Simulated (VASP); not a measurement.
# Cd3S5 (P-62m) in VASP: further runs, part 3 of 3

VASP 6.6.1. Earlier steps stand in the parts before.

## 4. Single point, PBE

This run uses another cell than the first one, of 27.23 Å³/atom.

Input file INCAR:

```
SYSTEM = Cd3S5
PREC = Accurate
ENCUT = 520
EDIFF = 1E-7
ISMEAR = 0
SIGMA = 0.1
LREAL = .False.
LASPH = .True.
NELM = 60
ALGO = Normal
ISIF = 2
LWAVE = .False.
LCHARG = .False.
GGA = PE
NBANDS = 43
```

Input file KPOINTS:

```
regular mesh
0
Gamma
  6 6 6
  0 0 0
```

Input file POSCAR:

```
Cd3S5
1.0
    7.0790376727      0.0000000000      0.0000000000
   -3.5395188363      6.1306264589      0.0000000000
    0.0000000000      0.0000000000      5.0188069737
Cd S
3 5
Direct
    0.6522718019      0.0000000000      0.5000000000
    0.0000000000      0.6522718019      0.5000000000
    0.3477281981      0.3477281981      0.5000000000
    0.3333333333      0.6666666667      0.2077816322
    0.3333333333      0.6666666667      0.7922183678
    0.6666666667      0.3333333333      0.7922183678
    0.6666666667      0.3333333333      0.2077816322
    0.0000000000      0.0000000000      0.5000000000
```

Potentials or basis: VASP PAW PBE potentials, release 64 (Cd, S).

On the command line:

```console
$ cat potpaw_PBE.64/Cd/POTCAR potpaw_PBE.64/S/POTCAR > POTCAR
$ mpirun -np 1 vasp_std > vasp.out
```

OUTCAR:

```text
SYSTEM = Cd3S5
   PREC = Accurate
   ENCUT = 520
   EDIFF = 1E-7
   ISMEAR = 0
   LREAL = .False.
   LASPH = .True.
   NELM = 60
   ISIF = 2
   GGA = PE

 ion  position               nearest neighbor table
   1  0.652  0.000  0.500-   8 2.46   7 2.74   6 2.74   5 2.74   4 2.74
   2  0.000  0.652  0.500-   8 2.46   5 2.74   4 2.74   7 2.74   6 2.74
   3  0.348  0.348  0.500-   8 2.46   5 2.74   4 2.74   7 2.74   6 2.74
   4  0.333  0.667  0.208-   5 2.09   2 2.74   1 2.74   3 2.74
   5  0.333  0.667  0.792-   4 2.09   2 2.74   1 2.74   3 2.74
   6  0.667  0.333  0.792-   7 2.09   1 2.74   2 2.74   3 2.74
   7  0.667  0.333  0.208-   6 2.09   1 2.74   2 2.74   3 2.74
   8  0.000  0.000  0.500-   2 2.46   1 2.46   3 2.46

  LATTYP: Found a hexagonal cell.
 ALAT       =     7.0790376727
 C/A-ratio  =     0.7089674057

  Lattice vectors:

 A1 = (   7.0790376727,   0.0000000000,   0.0000000000)
 A2 = (  -3.5395188363,   6.1306264589,   0.0000000000)
 A3 = (   0.0000000000,   0.0000000000,   5.0188069737)

Analysis of symmetry for initial positions (statically):
=====================================================================
 Subroutine PRICEL returns:
 Original cell was already a primitive cell.

 Routine SETGRP: Setting up the symmetry group for a
 hexagonal supercell.

 Subroutine GETGRP returns: Found 12 space group operations
 (whereof 12 operations were pure point group operations)
 out of a pool of 24 trial point group operations.

The static configuration has the point symmetry D_3h.

Analysis of symmetry for dynamics (positions and initial velocities):
=====================================================================
 Subroutine PRICEL returns:
 Original cell was already a primitive cell.

[... 141 lines left out ...]
  Fermi-wavevector in a.u.,A,eV,Ry     =   1.099587  2.077918 16.450691  1.209092
  Thomas-Fermi vector in A             =   2.235984
   LORBIT       =      0    0 simple, 1 ext, 2 COOP (PROOUT), +10 PAW based schemes
   GGA     = PE    functional components
   LHFCALC =     F    Hartree Fock is set to
   AEXX    =    0.0000 exact exchange contribution
   IVDW    =     0    specifies the selected vdW correction
   LEPSILON=     F    determine dielectric tensor
   LRPA    =     F    only Hartree local field effects (RPA)
 non-spin polarized calculation
 Gauss-broadening in eV      SIGMA  =   0.10
  energy-cutoff  :      520.00
  volume of cell :      217.81
 maximum number of plane-waves:      5901
 NGX is ok and might be reduce to    54

 number of electron      66.0000004 magnetization

 Free energy of the ion-electron system (eV)
  ---------------------------------------------------
  ext. energy  EPLUGINS =         0.00000000
  ---------------------------------------------------
  free energy    TOTEN  =       -24.70116804 eV

  energy without entropy =      -24.69482905  energy(sigma->0) =      -24.69799855

 E-fermi :   1.6779     XC(G=0):  -8.4248

 val. band max:        1.6412201581   @ k =   0.3333   0.1667   0.0000
 cond. band min:       1.6795934678   @ k =   0.3333   0.3333   0.0000
 fundamental gap:      0.0383733097
 Fermi energy:         1.6778643937

 k-point     1 :       0.0000    0.0000    0.0000
  band No.  band energies     occupation
      1     -13.5200      2.00000
      2     -13.3043      2.00000
      3     -10.5746      2.00000
      4      -9.1704      2.00000
      5      -9.0649      2.00000
      6      -6.9935      2.00000
[... 1093 lines left out ...]
     42       7.3760      0.00000
     43       7.4107      0.00000

 [... further k-points ...]

------------------------ aborting loop because EDIFF is reached ----------------------------------------

  FORCE on cell =-STRESS in cart. coord.  units (eV):
  Direction    XX          YY          ZZ          XY          YZ          ZX
  --------------------------------------------------------------------------------------
  -------------------------------------------------------------------------------------
  Total        0.3446952      0.3446952     -0.2934498      0.0000000     -0.0000000      0.0000000
  in kB        2.5355154      2.5355154     -2.1585636      0.0000000     -0.0000000      0.0000000
  external PRESSURE =       0.9708224 kB  Pullay stress =       0.0000000 kB

 VOLUME and BASIS-vectors are now :
 -----------------------------------------------------------------------------
  energy-cutoff  :      520.00
  volume of cell :      217.81
      direct lattice vectors                 reciprocal lattice vectors
     7.079037673  0.000000000  0.000000000     0.141262138  0.081557734  0.000000000
    -3.539518836  6.130626459  0.000000000     0.000000000  0.163115467  0.000000000
     0.000000000  0.000000000  5.018806974     0.000000000  0.000000000  0.199250540

 POSITION                                       TOTAL-FORCE (eV/Angst)
 -----------------------------------------------------------------------------------
      4.61746      0.00000      2.50940        -0.014288      0.000000      0.000000
     -2.30873      3.99883      2.50940         0.007144     -0.012374      0.000000
      1.23079      2.13179      2.50940         0.007144      0.012374      0.000000
     -0.00000      4.08708      1.04282         0.000000      0.000000     -0.137098
     -0.00000      4.08708      3.97599         0.000000      0.000000      0.137098
      3.53952      2.04354      3.97599         0.000000      0.000000      0.137098
      3.53952      2.04354      1.04282         0.000000      0.000000     -0.137098
      0.00000      0.00000      2.50940         0.000000      0.000000      0.000000
 -----------------------------------------------------------------------------------
    total drift:                                0.000011      0.000018     -0.000004

  FREE ENERGIE OF THE ION-ELECTRON SYSTEM (eV)
  ---------------------------------------------------
  free  energy   TOTEN  =       -24.7011680418 eV

  energy  without entropy=      -24.6948290534  energy(sigma->0) =      -24.69799855
```

OSZICAR:

```text
N       E                     dE             d eps       ncg     rms          rms(c)
DAV:   1     0.456452565145E+03    0.45645E+03   -0.30741E+04  2408   0.137E+03
DAV:   2     0.782061062952E+01   -0.44863E+03   -0.43087E+03  2735   0.325E+02
DAV:   3    -0.259108825820E+02   -0.33731E+02   -0.33367E+02  2856   0.864E+01
DAV:   4    -0.265483254418E+02   -0.63744E+00   -0.63458E+00  2869   0.117E+01
DAV:   5    -0.265637257548E+02   -0.15400E-01   -0.15381E-01  2885   0.180E+00    0.176E+01
DAV:   6    -0.247993037984E+02    0.17644E+01   -0.32869E+00  3108   0.148E+01    0.126E+01
DAV:   7    -0.247171212050E+02    0.82183E-01   -0.15425E+00  2734   0.536E+00    0.501E+00
DAV:   8    -0.247030719968E+02    0.14049E-01   -0.24038E-01  2822   0.386E+00    0.106E+00
DAV:   9    -0.247006250291E+02    0.24470E-02   -0.30154E-02  2917   0.160E+00    0.293E-01
DAV:  10    -0.247008640463E+02   -0.23902E-03   -0.25644E-03  2776   0.275E-01    0.144E-01
DAV:  11    -0.247010879321E+02   -0.22389E-03   -0.58903E-04  2751   0.141E-01    0.752E-02
DAV:  12    -0.247011592203E+02   -0.71288E-04   -0.19825E-04  2558   0.821E-02    0.284E-02
DAV:  13    -0.247011659173E+02   -0.66970E-05   -0.19374E-05  2944   0.370E-02    0.114E-02
DAV:  14    -0.247011675673E+02   -0.16499E-05   -0.97569E-06  2663   0.223E-02    0.682E-03
DAV:  15    -0.247011678311E+02   -0.26387E-06   -0.10356E-06  2888   0.547E-03    0.280E-03
DAV:  16    -0.247011680238E+02   -0.19262E-06   -0.12823E-07  1842   0.162E-03    0.139E-03
DAV:  17    -0.247011680418E+02   -0.18045E-07   -0.11695E-07  2001   0.228E-03
   1 F= -.24701168E+02 E0= -.24697999E+02  d E =-.633899E-02
```

It took 6.1 min on 1 thread of Intel Xeon 6975P-C (Granite Rapids), shared host; peak memory 0.44 GiB.

What came out:

```yaml
Free_energy: -24.7012 eV
Pressure: 0.1 GPa
Largest_force: 0.137 eV/Å
Band_gap_on_the_k_mesh: zero (bands 33 and 34 overlap by 0.51 eV)
```

Forces on the atoms (eV/Å):
```
Cd  -0.014  0.000  0.000
Cd   0.007 -0.012  0.000
Cd   0.007  0.012  0.000
S    0.000  0.000 -0.137
S    0.000  0.000  0.137
S    0.000  0.000  0.137
S    0.000  0.000 -0.137
S    0.000  0.000  0.000
```

Levels at points of the mesh, in eV from the Fermi level:
| k point | band 31 | band 32 | band 33 | band 34 | band 35 | band 36 |
| --- | --- | --- | --- | --- | --- | --- |
| (0.00, 0.00, 0.00) | -1.06 | -0.20 | -0.20 | 0.77 | 2.19 | 2.19 |
| (0.50, 0.00, 0.00) | -0.52 | -0.47 | -0.06 | 1.59 | 2.11 | 2.48 |
| (0.00, 0.00, 0.50) | -1.41 | -0.85 | -0.85 | -0.51 | 0.53 | 2.10 |
| (0.50, 0.00, 0.50) | -1.85 | -1.73 | -1.25 | 0.27 | 0.31 | 3.26 |

Caveat: semilocal functionals underestimate gaps, and a narrow one can read as zero.

## 5. Relaxation of cell and atoms, PBE

This run uses another cell than the first one, of 29.11 Å³/atom.

Input file INCAR:

```
SYSTEM = Cd3S5
PREC = Accurate
ENCUT = 600
EDIFF = 1E-6
ISMEAR = 0
SIGMA = 0.2
LREAL = .False.
LASPH = .True.
NELM = 100
ALGO = Normal
ISIF = 3
LWAVE = .False.
LCHARG = .False.
GGA = PE
IBRION = 2
NSW = 36
EDIFFG = -0.08
```

Input file KPOINTS:

```
regular mesh
0
Gamma
  3 3 2
  0 0 0
```

Input file POSCAR:

```
Cd3S5
1.0
    5.8178458600      0.0000000000      0.0000000000
   -2.9089229300      5.0384023100      0.0000000000
    0.0000000000      0.0000000000      7.9443813700
Cd S
3 5
Direct
    0.5873801900      0.0000000000      0.5000000000
    0.0000000000      0.5873801900      0.5000000000
    0.4126198100      0.4126198100      0.5000000000
    0.3333333300      0.6666666700      0.2741295500
    0.3333333300      0.6666666700      0.7258704500
    0.6666666700      0.3333333300      0.7258704500
    0.6666666700      0.3333333300      0.2741295500
    0.0000000000      0.0000000000      0.5000000000
```

On the command line:

```console
$ cat potpaw_PBE.64/Cd/POTCAR potpaw_PBE.64/S/POTCAR > POTCAR
$ mpirun -np 1 vasp_std > vasp.out
```

Wall time 44 min (1 thread of Intel Xeon 6975P-C (Granite Rapids), shared host); peak memory 0.43 GiB.

It converged, with:

```
Free energy                           : -23.4949 eV
Relaxed volume                        : 36.46 Å³/atom
Relaxed cell                          : a = 7.286 Å, b = 7.286 Å, c = 6.345 Å, α = 90.00°, β = 90.00°, γ = 120.00°
Space group after relaxing (to 0.1 Å) : P-62m (No. 189)
Energy gained by relaxing             : 473.2 meV/atom
Ionic steps                           : 27
Pressure after relaxing               : 0.2 GPa
Largest force after relaxing          : 0.042 eV/Å
Band gap on the k mesh                : 0.54 eV (least direct gap 0.76 eV)
```

Forces in eV/Å, atoms in the order of the input:
```
Cd  -0.018  0.000  0.000
Cd   0.009 -0.016  0.000
Cd   0.009  0.016  0.000
S    0.000  0.000 -0.042
S    0.000  0.000  0.042
S    0.000  0.000  0.042
S    0.000  0.000 -0.042
S    0.000  0.000  0.000
```

Step by step:
| step | energy change (eV) | largest force (eV/Å) | pressure (GPa) | volume (Å³) |
| --- | --- | --- | --- | --- |
| 1 | 0.0000 | 1.0987 | 9.11 | 232.87 |
| 2 | -0.9102 | 1.0406 | -2.70 | 292.99 |
| 3 | -1.1090 | 0.5300 | -0.21 | 271.57 |
| 4 | -1.3090 | 0.3932 | -0.15 | 272.99 |
| 5 | -1.6214 | 0.5053 | 0.23 | 275.19 |
| 6 | -1.8542 | 1.3061 | 1.50 | 274.52 |
| 7 | -1.9923 | 1.2822 | 0.63 | 278.99 |
| 8 | -2.2121 | 1.2151 | -1.49 | 291.39 |
| 9 | -2.3853 | 1.2745 | -1.64 | 289.56 |
| 10 | -2.8755 | 1.2807 | -1.90 | 283.36 |
| 11 | -1.7433 | 3.8485 | 0.87 | 267.79 |
| 12 | -2.9919 | 1.0998 | -1.94 | 280.80 |
| 13 | -3.3740 | 0.8848 | -0.41 | 267.50 |
| 14 | -3.4802 | 0.9721 | 1.38 | 256.92 |
| 15 | -3.6011 | 0.5607 | 1.12 | 256.18 |
| 16 | -3.6236 | 0.2347 | 1.10 | 256.42 |
| 17 | -3.6619 | 0.1998 | 0.14 | 262.60 |
| 18 | -3.6653 | 0.3052 | -0.25 | 265.25 |
| 19 | -3.6928 | 0.2397 | -0.10 | 266.88 |
| 20 | -3.7308 | 0.2736 | 0.42 | 271.64 |
| 21 | -3.7531 | 0.1689 | 0.03 | 277.64 |
| 22 | -3.7635 | 0.3192 | -0.47 | 286.31 |
| 23 | -3.7734 | 0.2240 | -0.33 | 288.21 |
| 24 | -3.7818 | 0.1363 | -0.03 | 292.29 |
| 25 | -3.7818 | 0.1302 | -0.05 | 292.07 |
| 26 | -3.7834 | 0.1018 | 0.02 | 291.97 |
| 27 | -3.7853 | 0.0416 | 0.20 | 291.68 |

Final structure:
```
Cd S
1.0
     7.28591    0.00000    0.00000
    -3.64295    6.30978    0.00000
     0.00000    0.00000    6.34462
Cd S
3 5
Direct
  0.66521 0.00000 0.50000
  0.00000 0.66521 0.50000
  0.33479 0.33479 0.50000
  0.33333 0.66667 0.32173
  0.33333 0.66667 0.67827
  0.66667 0.33333 0.67827
  0.66667 0.33333 0.32173
  0.00000 0.00000 0.50000
```

Levels at points of the mesh, in eV from the valence-band top:
| k point | band 30 | band 31 | band 32 | band 33 | band 34 | band 35 | band 36 | band 37 |
| --- | --- | --- | --- | --- | --- | --- | --- | --- |
| (0.00, 0.00, 0.00) | -1.17 | -1.00 | -0.21 | -0.21 | 0.54 | 2.58 | 2.80 | 4.34 |
| (0.00, 0.00, 0.50) | -1.31 | -1.06 | -0.33 | -0.33 | 0.62 | 1.35 | 1.81 | 4.42 |

Caveat: the volume moved by over 15 % at a fixed basis, so the end points are rough; the relaxation stopped at a loose force limit of 0.08 eV/Å, so its end isn't a converged minimum. A k mesh can miss the band edges.

## 6. Summary

| task | cell | k mesh | cutoff (eV) | smearing | gap on the mesh (eV) | pressure (GPa) | largest force (eV/Å) |
| --- | --- | --- | --- | --- | --- | --- | --- |
| single point | a = 6.822, b = 6.822, c = 5.442 Å, angles 90.0, 90.0, 120.0°, 8 atoms, atomic positions A | 3 × 3 × 2 | 520 | gaussian 0.2 eV | none | 0.3 | 0.06 |
| single point | a = 5.019, b = 7.079, c = 7.079 Å, angles 120.0, 90.0, 90.0°, 8 atoms, atomic positions B | 4 × 6 × 6 | 520 | gaussian 0.2 eV | none | 0.2 | 0.10 |
| single point | a = 7.079, b = 7.079, c = 5.019 Å, angles 90.0, 90.0, 120.0°, 8 atoms, atomic positions B | 6 × 6 × 6 | 520 | gaussian 0.1 eV | none | 0.1 | 0.14 |
| relaxation of cell and atoms | relaxed from a = 5.818, b = 5.818, c = 7.944 Å, angles 90.0, 90.0, 120.0°, 8 atoms, atomic positions C | 3 × 3 × 2 | 600 | gaussian 0.2 eV | 0.54 | 0.2 | 0.04 |

Alike in all rows: level PBE; potentials or basis VASP PAW PBE potentials, release 64 (Cd, S); no spin polarisation.

Caveats: some runs use coarse meshes; semilocal functionals underestimate gaps, and a narrow one can read as zero (at least some runs); the volume moved by over 15 % at a fixed basis, so the end points are rough (at least some runs); the relaxation stopped at a loose force limit of 0.08 eV/Å, so its end isn't a converged minimum (at least some runs).

Absolute energies hang on the potentials; compare differences alone.

The gap in the log of VASP goes by the Fermi energy; the results here count the filled bands.